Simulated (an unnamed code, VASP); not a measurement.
Ge: VASP beside the unnamed code

Contents of INCAR:

```
SYSTEM = Ge
PREC = Accurate ; ENCUT = 520
EDIFF = 1E-7 ; ISMEAR = 0
SIGMA = 0.1 ; LREAL = .FALSE.
LASPH = .TRUE. ; NELM = 100
ALGO = Normal ; ISIF = 2
LWAVE = .FALSE. ; LCHARG = .FALSE.
LDIPOL = .TRUE. ; IDIPOL = 3
DIPOL = 0.5 0.5 0.500 ; NBANDS = 21
```

Contents of KPOINTS:

```
regular mesh
0
G
  12 12 1
  0 0 0
```

Contents of POSCAR:

```
Ge
1.0
    3.7680000000      0.0000000000      0.0000000000
   -1.8840000000      3.2631837215      0.0000000000
    0.0000000000      0.0000000000     28.0000000000
Ge
2
Direct
    0.3333333333      0.6666666667      0.5153035714
    0.6666666667      0.3333333333      0.4846964286
```

Input for the unnamed code:

```yaml
crystal:
  lattice:
    - [3.768, 0.0, 0.0]
    - [-1.884, 3.2631837215, 0.0]
    - [0.0, 0.0, 28.0]
  atoms:
    - { symbol: Ge, position: [0.3333333333, 0.6666666667, 0.5153035714] }
    - { symbol: Ge, position: [0.6666666667, 0.3333333333, 0.4846964286] }
  periodic: [true, true, false]
basis:
  ecutwfc: 420
kpoints:
  mp_grid: { grid: [12, 12, 1] }
hamiltonian:
  xc: lda
  pseudopotentials: { kind: paw, paw: { folder: soft_1 } }
scf:
  occupations: { method: gaussian, width: 0.1 }
output:
  forces: true
  stress: true
  eigenvalues: true
```

Alike in both runs: task single point; functional LDA; k mesh 12 × 12 × 1; occupations gaussian, width 0.1 eV; no spin polarisation.

|  | VASP | unnamed code |
| --- | --- | --- |
| version | VASP 6.6.1 | unnamed code |
| potentials or method | VASP PAW LDA potentials, release 64 (Ge_d), cutoff 520 eV | scalar-relativistic, plane waves, PAW |
| valence electrons in the cell | 28 | 28 |

The unnamed code gave:

| Quantity | Value |
| --- | --- |
| gap on the k mesh at the Fermi level (eV) | none |
| rms of the force components (eV/Å) | 0.277 |

Q: What did VASP give for the same quantities?

A: gap on the k mesh at the Fermi level (eV): none; rms of the force components (eV/Å): 0.264.

LDA's correlation is that of Perdew and Zunger in VASP and of Perdew and Wang (1992) in the unnamed code. Atom by atom the forces differ by 0.013 eV/Å (rms over components). A gap of «none» marks a metal or a gap that the smearing closes.

Time and hardware:

|  | VASP | unnamed code |
| --- | --- | --- |
| wall time | not given | 5.3 s |
| run on | 1 core | 1 thread |
| processor | AMD EPYC 7R43 (Zen 3) | Arm Neoverse V2 |
| launch command | `mpirun -np 1 vasp_std > vasp.out` | `dft run input.yaml --threads 1 --pin off --max-ram 3072MiB --backend cpu --events-out ev --progress --plain --runs-dir out` |

Each time is that of a single run on a shared host, so it is rough. A time includes anything else that the run computed. The unnamed code was a development build. These times show the scale of the cost.
